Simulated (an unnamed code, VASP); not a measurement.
## N in VASP and in the unnamed code

File POSCAR:

```
N
1.0
    3.6290016496      0.0000000000      0.0000000000
   -1.8145008248      3.1428076190      0.0000000000
    0.0000000000      0.0000000000      5.8900000000
N
2
Direct
    0.3174239917      0.6348479835      0.2500000000
    0.6666666667      0.3333333333      0.7500000000
```

INCAR.step1

```
SYSTEM = N
PREC = Accurate
ENCUT = 520
ISMEAR = 0
SIGMA = 0.05
LREAL = .False.
LASPH = .True.
NELM = 150
ISPIN = 2
MAGMOM = 3.2 3.2
NBANDS = 16
GGA = PE
ALGO = Normal
EDIFF = 1E-4
LWAVE = .True.
LCHARG = .False.
```

INCAR.step2

```
SYSTEM = N
PREC = Accurate
ENCUT = 520
EDIFF = 1E-6
ISMEAR = 0
SIGMA = 0.05
LREAL = .False.
LASPH = .True.
NELM = 150
ALGO = Normal
ISIF = 2
LWAVE = .False.
LCHARG = .False.
ISPIN = 2
MAGMOM = 3.2 3.2
LORBIT = 11
METAGGA = R2SCAN
LMIXTAU = .True.
NBANDS = 16
ISTART = 1
```

Contents of KPOINTS:

```
Automatic mesh
0
Gamma
  6 6 4
  0 0 0
```

Input for the unnamed code:

```yaml
crystal:
  lattice:
    - [3.6290016496, 0.0, 0.0]
    - [-1.8145008248, 3.142807619, 0.0]
    - [0.0, 0.0, 5.89]
  atoms:
    - { symbol: "N", position: [0.3174239917, 0.6348479835, 0.25], spin: 3.2 }
    - { symbol: "N", position: [0.6666666667, 0.3333333333, 0.75], spin: 3.2 }
basis:
  ecutwfc: 500
kpoints:
  mp_grid: { grid: [6, 6, 4] }
hamiltonian:
  xc: r2scan
scf:
  occupations: { method: gaussian, width: 0.05 }
output:
  forces: true
  stress: true
  eigenvalues: true
  populations: true
magnetization:
  spin_polarized: true
```

Alike in both runs: task single point; functional r2SCAN; k mesh 6 × 6 × 4; occupations gaussian, width 0.05 eV; collinear spin.

```csv
,VASP,unnamed code
version,VASP 6.6.1,unnamed code
potentials or method,"VASP PAW PBE potentials, release 64 (N)","scalar-relativistic, plane waves, PAW"
plane-wave cutoff (eV),520,500
valence electrons in the cell,10,10
```

The unnamed code gave:

* gap on the k mesh at the Fermi level (eV): 3.92
* least direct gap on the mesh (eV): 3.92
* pressure (GPa): 0.3
* net moment per atom (μB): 3.00
* size of the moment on the site where the two differ most (μB): 2.90

Estimate VASP's values.

gap on the k mesh at the Fermi level (eV): 3.93; least direct gap on the mesh (eV): 3.93; pressure (GPa): 0.2; net moment per atom (μB): 3.00; size of the moment on the site where the two differ most (μB): 1.99.

VASP's potentials were made for PBE, not for r2SCAN. Site moments also hang on the region over which each program counts them. The unnamed code's warnings: stability check not made.

Cost of the runs:

|  | VASP | unnamed code |
| --- | --- | --- |
| wall time | not given | 21 s |
| run on | 1 core | 1 thread |
| processor | AMD EPYC 7R13 | Arm Neoverse V1 |
| launch command | `mpirun -np 1 vasp_std > vasp.out` | `dft run input.yaml --threads 1 --pin off --max-ram 2560MiB --backend cpu --events-out ev --progress --plain --runs-dir out` |

Each run was timed once on a host shared with other jobs, which can slow it. A run may also have computed things that aren't shown. The unnamed code was a development build. These times show the scale of the cost.
